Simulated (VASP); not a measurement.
# ZnSe in VASP: further runs

ZnSe is run at these levels: PBE+D3(BJ); tasks: single point.

Program: VASP 6.6.1. These are calculated values, not measurements. Logs are shortened: lines on timing, memory, paths and dates and some standing lists are left out, and cuts for length are marked.

## 1. The cell of the first run

The cell holds a slab with vacuum, 2 atoms: a = 4.203 Å, b = 4.203 Å, c = 28.000 Å, α = 90.00°, β = 90.00°, γ = 120.00°.

## 2. Single point, PBE+D3(BJ)

The input, INCAR:

```
PREC = Accurate
ENCUT = 400
EDIFF = 1E-6
ISMEAR = 0
SIGMA = 0.02
LREAL = False
LASPH = True
NELM = 120
ALGO = Normal
ISIF = 2
LWAVE = False
LCHARG = True
LDIPOL = True
IDIPOL = 3
DIPOL = 0.5 0.5 0.500
GGA = PE
IVDW = 12
LELF = True
LVHAR = True
LVACPOTAV = True
NBANDS = 16
GGA_COMPAT = False
NELMDL = -8
```

The input, KPOINTS:

```
regular mesh
0
Gamma
  9 9 1
```

The input, POSCAR:

```
ZnSe
1.0
    4.2030000000      0.0000000000      0.0000000000
   -2.1015000000      3.6399047721      0.0000000000
    0.0000000000      0.0000000000     28.0000000000
Zn Se
1 1
Direct
    0.3333333333      0.6666666667      0.5127500000
    0.6666666667      0.3333333333      0.4872500000
```

Potentials or basis: VASP PAW PBE potentials, release 64 (Zn, Se).

Command:

```console
$ cat potpaw_PBE.64/Zn/POTCAR potpaw_PBE.64/Se/POTCAR > POTCAR
$ mpirun -np 1 vasp_std > vasp.out
```

OUTCAR:

```text
PREC = Accurate
   ENCUT = 400
   EDIFF = 1E-6
   ISMEAR = 0
   LREAL = False
   LASPH = True
   NELM = 120
   ISIF = 2
   GGA = PE
   IVDW = 12
   NELMDL = -8
 IVDW          = 12

 ion  position               nearest neighbor table
   1  0.333  0.667  0.513-   2 2.53   2 2.53   2 2.53
   2  0.667  0.333  0.487-   1 2.53   1 2.53   1 2.53

  LATTYP: Found a hexagonal cell.
 ALAT       =     4.2030000000
 C/A-ratio  =     6.6619081608

  Lattice vectors:

 A1 = (   4.2030000000,   0.0000000000,   0.0000000000)
 A2 = (  -2.1015000000,   3.6399047721,   0.0000000000)
 A3 = (   0.0000000000,   0.0000000000,  28.0000000000)

Analysis of symmetry for initial positions (statically):
=====================================================================
 Subroutine PRICEL returns:
 Original cell was already a primitive cell.

 Routine SETGRP: Setting up the symmetry group for a
 hexagonal supercell.

 Subroutine GETGRP returns: Found  6 space group operations
 (whereof  6 operations were pure point group operations)
 out of a pool of 24 trial point group operations.

The static configuration has the point symmetry C_3v.

Analysis of symmetry for dynamics (positions and initial velocities):
=====================================================================
 Subroutine PRICEL returns:
 Original cell was already a primitive cell.

 Routine SETGRP: Setting up the symmetry group for a
 hexagonal supercell.

 Subroutine GETGRP returns: Found  6 space group operations
 (whereof  6 operations were pure point group operations)
 out of a pool of 24 trial point group operations.

The dynamic configuration has the point symmetry C_3v.

 Subroutine INISYM returns: Found  6 space group operations
 (whereof  6 operations are pure point group operations),
 and found     1 'primitive' translations

----------------------------------------------------------------------------------------

                                     Primitive cell

  volume of cell :     428.3586

  direct lattice vectors                    reciprocal lattice vectors
     4.203000000  0.000000000  0.000000000     0.237925291  0.137366231  0.000000000
    -2.101500000  3.639904772  0.000000000     0.000000000  0.274732462  0.000000000
     0.000000000  0.000000000 28.000000000     0.000000000  0.000000000  0.035714286

  length of vectors
     4.203000000  4.203000000 28.000000000     0.274732462  0.274732462  0.035714286

  position of ions in fractional coordinates (direct lattice)
     0.333333333  0.666666667  0.512750000
     0.666666667  0.333333333  0.487250000

  ion indices of the primitive-cell ions
   primitive index   ion index
                 1           1
                 2           2

----------------------------------------------------------------------------------------

 KPOINTS: regular mesh

Automatic generation of k-mesh.
 Grid dimensions read from file:
 generate k-points for:    9    9    1

 Generating k-lattice:

  Cartesian coordinates                     Fractional coordinates (reciprocal lattice)
     0.026436143  0.015262915  0.000000000     0.111111111  0.000000000  0.000000000
     0.000000000  0.030525829  0.000000000     0.000000000  0.111111111  0.000000000
     0.000000000  0.000000000  0.035714286     0.000000000  0.000000000  1.000000000

  Length of vectors
     0.030525829  0.030525829  0.035714286

  Shift w.r.t. Gamma in fractional coordinates (k-lattice)
     0.000000000  0.000000000  0.000000000

 Subroutine IBZKPT returns following result:
 ===========================================

 Found     12 irreducible k-points:

 Following reciprocal coordinates:
            Coordinates               Weight
  0.000000  0.000000  0.000000      1.000000
  0.111111  0.000000  0.000000      6.000000
  0.222222  0.000000  0.000000      6.000000
  0.333333  0.000000  0.000000      6.000000
  0.444444  0.000000  0.000000      6.000000
  0.111111  0.111111  0.000000      6.000000
  0.222222  0.111111  0.000000     12.000000
  0.333333  0.111111  0.000000     12.000000
  0.444444  0.111111  0.000000      6.000000
  0.222222  0.222222  0.000000      6.000000
  0.333333  0.222222  0.000000     12.000000
  0.333333  0.333333  0.000000      2.000000
   k-points           NKPTS =     12   k-points in BZ     NKDIM =     12   number of bands    NBANDS=     16
   number of dos      NEDOS =    301   number of ions     NIONS =      2
   total plane-waves  NPLWV = 150528
   dimension x,y,z NGX =    28 NGY =   28 NGZ =  192
   dimension x,y,z NGXF=    56 NGYF=   56 NGZF=  384
   ions per type =               1   1
   NGX,Y,Z   is equivalent  to a cutoff of  11.08, 11.08, 11.40 a.u.
   NGXF,Y,Z  is equivalent  to a cutoff of  22.15, 22.15, 22.80 a.u.
 SYSTEM =  unknown system
   PREC   = accura    normal or accurate (medium, high low for compatibility)
   ISTART =      0    job   : 0-new  1-cont  2-samecut
   ICHARG =      2    charge: 1-file 2-atom 10-const
   ISPIN  =      1    spin polarized calculation?
   LNONCOLLINEAR =      F non collinear calculations
   LSORBIT =      F    spin-orbit coupling
   LASPH  =      T    aspherical Exc in radial PAW
   ENCUT  =  400.0 eV  29.40 Ry    5.42 a.u.   6.85  6.85 45.66*2*pi/ulx,y,z
   NELM   =    120;   NELMIN=  2; NELMDL= -8     # of ELM steps
   EDIFF  = 0.1E-05   stopping-criterion for ELM
   LREAL  =      F    real-space projection
   EDIFFG = 0.1E-04   stopping-criterion for IOM
   NSW    =      0    number of steps for IOM
   IBRION =     -1    ionic relax: 0-MD 1-quasi-New 2-CG
   NFREE  =      0    steps in history (QN), initial steepest desc. (CG)
   ISIF   =      2    stress and relaxation
   ISYM   =      2    0-nonsym 1-usesym 2-fastsym
   POTIM  = 0.5000    time-step for ionic-motion
   TEBEG  =    0.0;   TEEND  =   0.0 temperature during run
   PSTRESS=    0.0 pullay stress
   NELECT =      18.0000    total number of electrons
   NUPDOWN=      -1.0000    fix difference up-down
   EMIN   =  10.00;   EMAX   =-10.00  energy-range for DOS
   EFERMI =   0.00;   METHOD = LEGACY
   ISMEAR =     0;   SIGMA  =   0.02  broadening in eV -4-tet -1-fermi 0-gaus
   EFERMI_NEDOS =   21; number of points for ismear=-14 and -15
   IALGO  =     38    algorithm
   IMIX   =      4    mixing-type and parameters
     AMIX     =   0.40;   BMIX     =  1.00
     AMIX_MAG =   1.60;   BMIX_MAG =  1.00
  volume/ion in A,a.u.               =     214.18      1445.35
  Fermi-wavevector in a.u.,A,eV,Ry     =   0.569154  1.075545  4.407422  0.323936
  Thomas-Fermi vector in A             =   1.608677
   LORBIT       =      0    0 simple, 1 ext, 2 COOP (PROOUT), +10 PAW based schemes
   GGA     = PE    functional components
   LHFCALC =     F    Hartree Fock is set to
   AEXX    =    0.0000 exact exchange contribution
   IVDW    =    12    specifies the selected vdW correction
   LEPSILON=     F    determine dielectric tensor
   LRPA    =     F    only Hartree local field effects (RPA)
 non-spin polarized calculation
 Gauss-broadening in eV      SIGMA  =   0.02
  energy-cutoff  :      400.00
  volume of cell :      428.36
 maximum number of plane-waves:      7827
 NGX is ok and might be reduce to    28
   NGX = 13   NGY = 13   NGZ = 91

 dipolmoment           0.000000      0.000000      0.000005 electrons x Angstroem

 number of electron      18.0000022 magnetization

 dipolmoment           0.000000      0.000000     -0.118324 electrons x Angstroem

 Free energy of the ion-electron system (eV)
  ---------------------------------------------------
  ext. energy  EPLUGINS =         0.00000000
  ---------------------------------------------------
  free energy    TOTEN  =        -5.29961653 eV

  energy without entropy =       -5.29961653  energy(sigma->0) =       -5.29961653

 E-fermi :  -4.7454     XC(G=0):  -1.4924

 val. band max:       -4.8662171968   @ k =   0.0000   0.0000   0.0000
 cond. band min:      -3.2305203559   @ k =   0.0000   0.0000   0.0000
 fundamental gap:      1.6356968409
 Fermi energy:        -4.7453595302

 k-point     1 :       0.0000    0.0000    0.0000
  band No.  band energies     occupation
      1     -16.5921      2.00000
      2     -10.8722      2.00000
      3     -10.8722      2.00000
      4     -10.7236      2.00000
      5     -10.6756      2.00000
      6     -10.6756      2.00000
[... 8 lines left out ...]
     15       1.4990      0.00000
     16       1.6612      0.00000

 k-point     2 :       0.1111    0.0000    0.0000
  band No.  band energies     occupation
      1     -16.5466      2.00000
      2     -10.8699      2.00000
      3     -10.8610      2.00000
      4     -10.7127      2.00000
      5     -10.6791      2.00000
      6     -10.6734      2.00000
[... 8 lines left out ...]
     15       1.4598      0.00000
     16       1.6401      0.00000

 k-point     3 :       0.2222    0.0000    0.0000
  band No.  band energies     occupation
      1     -16.4271      2.00000
      2     -10.8557      2.00000
      3     -10.8347      2.00000
      4     -10.6981      2.00000
      5     -10.6699      2.00000
      6     -10.6648      2.00000
[... 8 lines left out ...]
     15       1.7503      0.00000
     16       2.0662      0.00000

 k-point     4 :       0.3333    0.0000    0.0000
  band No.  band energies     occupation
      1     -16.2826      2.00000
      2     -10.8285      2.00000
      3     -10.8094      2.00000
      4     -10.7026      2.00000
      5     -10.6481      2.00000
      6     -10.6120      2.00000
[... 8 lines left out ...]
     15       2.4272      0.00000
     16       2.7616      0.00000
[... 96 lines left out ...]
 k-point    10 :       0.2222    0.2222    0.0000
  band No.  band energies     occupation
      1     -16.2174      2.00000
      2     -10.8134      2.00000
      3     -10.7974      2.00000
      4     -10.7047      2.00000
      5     -10.6517      2.00000
      6     -10.5611      2.00000
[... 8 lines left out ...]
     15       2.3801      0.00000
     16       2.8622      0.00000

 k-point    11 :       0.3333    0.2222    0.0000
  band No.  band energies     occupation
      1     -16.1403      2.00000
      2     -10.8016      2.00000
      3     -10.7820      2.00000
      4     -10.7067      2.00000
      5     -10.6432      2.00000
      6     -10.4857      2.00000
[... 8 lines left out ...]
     15       3.1329      0.00000
     16       3.3333      0.00000

 k-point    12 :       0.3333    0.3333    0.0000
  band No.  band energies     occupation
      1     -16.1136      2.00000
      2     -10.8009      2.00000
      3     -10.7694      2.00000
      4     -10.7097      2.00000
      5     -10.6443      2.00000
      6     -10.4527      2.00000
[... 8 lines left out ...]
     15       3.4718      0.00000
     16       3.7938      0.00000

------------------------ aborting loop because EDIFF is reached ----------------------------------------

 Edisp (eV)   -0.24784

 E8    (eV) :    -0.1106

  FORCE on cell =-STRESS in cart. coord.  units (eV):
  Direction    XX          YY          ZZ          XY          YZ          ZX
  --------------------------------------------------------------------------------------
  -------------------------------------------------------------------------------------
  Total      -2.80711    -2.80711    -0.74245    -0.00000     0.00000    -0.00000
  in kB     -10.49937   -10.49937    -2.77697    -0.00000     0.00000    -0.00000
  external pressure =       -7.93 kB  Pullay stress =        0.00 kB

 VOLUME and BASIS-vectors are now :
 -----------------------------------------------------------------------------
  energy-cutoff  :      400.00
  volume of cell :      428.36
      direct lattice vectors                 reciprocal lattice vectors
     4.203000000  0.000000000  0.000000000     0.237925291  0.137366231  0.000000000
    -2.101500000  3.639904772  0.000000000     0.000000000  0.274732462  0.000000000
     0.000000000  0.000000000 28.000000000     0.000000000  0.000000000  0.035714286

 POSITION                                       TOTAL-FORCE (eV/Angst)
 -----------------------------------------------------------------------------------
     -0.00000      2.42660     14.35700        -0.000000      0.000000     -0.944432
      2.10150      1.21330     13.64300         0.000000      0.000000      0.944432
 -----------------------------------------------------------------------------------
    total drift:                                0.000007     -0.000003      0.001018

  FREE ENERGIE OF THE ION-ELECTRON SYSTEM (eV)
  ---------------------------------------------------
  free  energy   TOTEN  =        -5.5474610131 eV

  energy  without entropy=       -5.5474610131  energy(sigma->0) =       -5.54746101

 vacuum level on the upper side and lower side of the slab         0.020         1.420
```

It took 2.1 min on 1 thread of Intel Xeon (Emerald Rapids), shared host; peak memory 0.4 GiB.

Results:

- Free energy: -5.5475 eV
- Largest force: 0.944 eV/Å
- Band gap on the k mesh: 1.64 eV
- Dispersion energy per atom: -0.124 eV

Forces in eV/Å, atoms in the order of the input:
```
Zn   0.000  0.000 -0.944
Se   0.000  0.000  0.944
```

Levels at points of the mesh, in eV from the valence-band top:
| k point | band 7 | band 8 | band 9 | band 10 | band 11 | band 12 |
| --- | --- | --- | --- | --- | --- | --- |
| (0.00, 0.00, 0.00) | -1.80 | 0.00 | 0.00 | 1.64 | 3.98 | 5.05 |

## 3. Single point, PBE+D3(BJ)

This run uses another cell than the first one.

The input, INCAR:

```
  ALGO = Normal
  DIPOL = 0.5 0.5 0.500
  EDIFF = 1E-6
  ENCUT = 400
  GGA = PE
  GGA_COMPAT = F
  IDIPOL = 3
  ISIF = 2
  ISMEAR = 0
  IVDW = 12
  LASPH = T
  LCHARG = F
  LDIPOL = T
  LREAL = F
  LWAVE = F
  NBANDS = 16
  NELM = 120
  NELMDL = -8
  PREC = Accurate
  SIGMA = 0.02
```

The input, KPOINTS:

```
k-points
0
Gamma
  9 9 1
```

The input, POSCAR:

```
ZnSe
1.0
    4.1380000000      0.0000000000      0.0000000000
   -2.0690000000      3.5836131208      0.0000000000
    0.0000000000      0.0000000000     28.0000000000
Zn Se
1 1
Direct
    0.3333333333      0.6666666667      0.5025535714
    0.6666666667      0.3333333333      0.4974464286
```

Potentials or basis: VASP PAW PBE potentials, release 64 (Zn, Se).

Command:

```console
$ cat potpaw_PBE.64/Zn/POTCAR potpaw_PBE.64/Se/POTCAR > POTCAR
$ mpirun -np 1 vasp_std > vasp.out
```

Wall time 1.7 min (1 thread of Intel Xeon (Emerald Rapids), shared host); peak memory 0.4 GiB.

It converged, with:

```
Free energy                : -5.8003 eV
Largest force              : 0.009 eV/Å
Band gap on the k mesh     : 1.57 eV (least direct gap 1.67 eV)
Dispersion energy per atom : -0.130 eV
```

Forces on the atoms (eV/Å):
```
Zn   0.000  0.000 -0.009
Se   0.000  0.000  0.009
```

Levels at points of the mesh, in eV from the valence-band top:
| k point | band 5 | band 6 | band 7 | band 8 | band 9 | band 10 | band 11 | band 12 | band 13 | band 14 |
| --- | --- | --- | --- | --- | --- | --- | --- | --- | --- | --- |
| (0.00, 0.00, 0.00) | -5.89 | -5.81 | -1.33 | -0.10 | -0.10 | 1.57 | 5.18 | 5.66 | 5.94 | 6.32 |
